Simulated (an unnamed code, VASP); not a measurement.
**HfO2: VASP beside the unnamed code**

The input INCAR:

```
ALGO = Normal
EDIFF = 1E-6
ENCUT = 600
GGA = PS
GGA_COMPAT = False
ISIF = 2
ISMEAR = 0
LASPH = True
LCHARG = False
LREAL = False
LWAVE = False
NBANDS = 56
NELM = 120
PREC = Accurate
SIGMA = 0.1
```

Contents of KPOINTS:

```
k-points
0
Gamma
  4 4 4
```

File POSCAR:

```
HfO2
1.0
    5.2194633600      0.0000000000      0.0000000000
    0.0000000000      5.0047636900      0.0000000000
    0.0000000000      0.0000000000      5.0326850500
Hf O
4 8
Direct
    0.0330060000      0.2674791800      0.2414403500
    0.5330060000      0.2674791800      0.7414403500
    0.5330060000      0.7674791800      0.2414403500
    1.0330060000      0.7674791800      0.7414403500
    0.3339165400      0.0730980000      0.4349277800
    0.2320954600      0.0730980000      0.9349277800
    0.8339165400      0.4618603600      0.5479529200
    0.7320954600      0.4618603600      1.0479529200
    0.2320954600      0.5730980100      1.0479529200
    0.3339165300      0.5730980100      0.5479529200
    0.8339165400      0.9618603600      0.4349277800
    0.7320954600      0.9618603600      0.9349277800
```

Input for the unnamed code:

```yaml
crystal:
  lattice:
    - [5.21946336, 0.0, 0.0]
    - [0.0, 5.00476369, 0.0]
    - [0.0, 0.0, 5.03268505]
  atoms:
    - { symbol: Hf, position: [0.033006, 0.26747918, 0.24144035] }
    - { symbol: Hf, position: [0.533006, 0.26747918, 0.74144035] }
    - { symbol: Hf, position: [0.533006, 0.76747918, 0.24144035] }
    - { symbol: Hf, position: [1.033006, 0.76747918, 0.74144035] }
    - { symbol: O, position: [0.33391654, 0.073098, 0.43492778] }
    - { symbol: O, position: [0.23209546, 0.073098, 0.93492778] }
    - { symbol: O, position: [0.83391654, 0.46186036, 0.54795292] }
    - { symbol: O, position: [0.73209546, 0.46186036, 1.04795292] }
    - { symbol: O, position: [0.23209546, 0.57309801, 1.04795292] }
    - { symbol: O, position: [0.33391653, 0.57309801, 0.54795292] }
    - { symbol: O, position: [0.83391654, 0.96186036, 0.43492778] }
    - { symbol: O, position: [0.73209546, 0.96186036, 0.93492778] }
basis:
  ecutwfc: 420
kpoints:
  mp_grid: { grid: [4, 4, 4] }
hamiltonian:
  xc: pbesol
  pseudopotentials: { kind: paw, paw: { folder: soft_1 } }
scf:
  occupations: { method: gaussian, width: 0.1 }
output:
  forces: true
  stress: true
  eigenvalues: true
```

Alike in both runs: task single point; functional PBEsol; k mesh 4 × 4 × 4; occupations gaussian, width 0.1 eV; no spin polarisation.

```csv
,VASP,unnamed code
version,VASP 6.6.1,unnamed code
potentials or method,"VASP PAW PBE potentials, release 64 (Hf_pv, O)","scalar-relativistic, plane waves, PAW"
plane-wave cutoff (eV),600,420
valence electrons in the cell,88,152
```

|  | VASP | unnamed code | unnamed code less VASP |
| --- | --- | --- | --- |
| gap on the k mesh at the Fermi level (eV) | 3.89 | 3.95 | +0.058 |
| least direct gap on the mesh (eV) | 4.05 | 4.10 | +0.052 |
| pressure (GPa) | 3.4 | 7.1 | +3.71 |
| traceless stress, the component that is largest in VASP (GPa) | -8.42 | -8.20 | +0.223 |
| rms of the force components (eV/Å) | 0.075 | 0.078 | +0.0036 |

VASP's potentials were made for PBE, not for PBEsol, and the unnamed code warns of the same on its side. Atom by atom the forces differ by 0.012 eV/Å (rms over components). VASP's potentials hold 88 valence electrons a cell and the unnamed code's 152, so a difference there can come from the potentials and not from the codes.

Spin-orbit coupling is off throughout.

Cost of the runs:

|  | VASP | unnamed code |
| --- | --- | --- |
| wall time | not given | 4.4 s |
| run on | 1 core | 8 threads |
| processor | virtual AMD Turin | Intel Xeon Platinum 8375C (Ice Lake) |
| launch command | `mpirun -np 1 vasp_std > vasp.out` | `dft run input.yaml --threads 8 --pin off --max-ram 22528MiB --backend cpu --events-out ev --progress --plain --runs-dir out` |

Each run was timed once on a host shared with other jobs, which can slow it. A time includes anything else that the run computed. The unnamed code was a development build. These times show the scale of the cost.
